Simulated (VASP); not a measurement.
Here is a VASP 6.6.1 calculation.

The input INCAR:

```
ALGO = Normal
EDIFF = 1E-6
ENCUT = 520
GGA = PE
GGA_COMPAT = False
ISIF = 2
ISMEAR = -1
IVDW = 12
LASPH = True
LCHARG = False
LREAL = False
LWAVE = False
NBANDS = 33
NELM = 120
PREC = Accurate
SIGMA = 0.05
```

File KPOINTS:

```
k-points
0
Gamma
  1 1 1
```

Contents of POSCAR:

```
H10SO4
1.0
    6.1622400000      0.0000000000      0.0000000000
    0.0000000000      6.1622400000      0.0000000000
    0.0000000000      0.0000000000      6.1622400000
O H S
4 10 1
Direct
    0.8307531028      0.1608668276      0.5033883783
    0.6908039934      0.8524822143      0.7753349431
    0.6172917640      0.2186704835      1.0194507192
    0.4555973153      0.4203179363      0.4209508231
    0.8171379239      0.0313360077      0.5908078880
    0.6870066729      0.2393772394      0.4948525212
    0.6341038324      0.9599106818      0.8778625954
    0.5851281352      0.7487374721      0.7273653736
    0.7484940541      0.2155060497      1.1133613751
    0.6236530872      0.3363062782      0.9245339357
    0.3540757906      0.4253161188      0.5527048606
    0.3879920289      0.4275717921      0.2797521680
   -0.0220212131      0.6516786104      0.8584865244
    0.0198791349      0.3570617178      0.6944228073
    0.1114854339      0.4720199148      0.8674767617
```

Potentials or basis: VASP PAW PBE potentials, release 64 (O, H, S).

The run is started by

```console
$ cat potpaw_PBE.64/O/POTCAR potpaw_PBE.64/H/POTCAR potpaw_PBE.64/S/POTCAR > POTCAR
$ mpirun -np 1 vasp_gam > vasp.out
```

Task: Predict the pressure.

Result: -0.7 GPa.

Task: Estimate the largest force.

Result: 2.919 eV/Å.

Forces in eV/Å, atoms in the order of the input:
```
O   -0.029  1.736 -0.873
O    1.128 -0.329 -0.003
O    0.109 -2.198  1.918
O    0.123  0.058  2.339
H   -0.664 -0.558  0.387
H    0.789 -0.720  0.015
H   -0.440  0.209  0.180
H   -0.664 -0.092 -0.060
H   -0.638  0.334 -0.525
H    0.523  1.735 -1.242
H    0.457  0.166 -2.072
H   -0.638 -0.175  0.121
H    0.213 -0.521 -0.306
H   -0.173  0.336  0.421
S   -0.095  0.018 -0.299
```

Caveat: the k points lie up to 1.02 Å⁻¹ apart, too coarse for converged energies, forces and pressures.

The PBE+D3(BJ) single point behind this (15 atoms in its input) took 20 s (wall time) on one MPI rank of Intel Xeon 8259CL. The host was shared with other jobs.
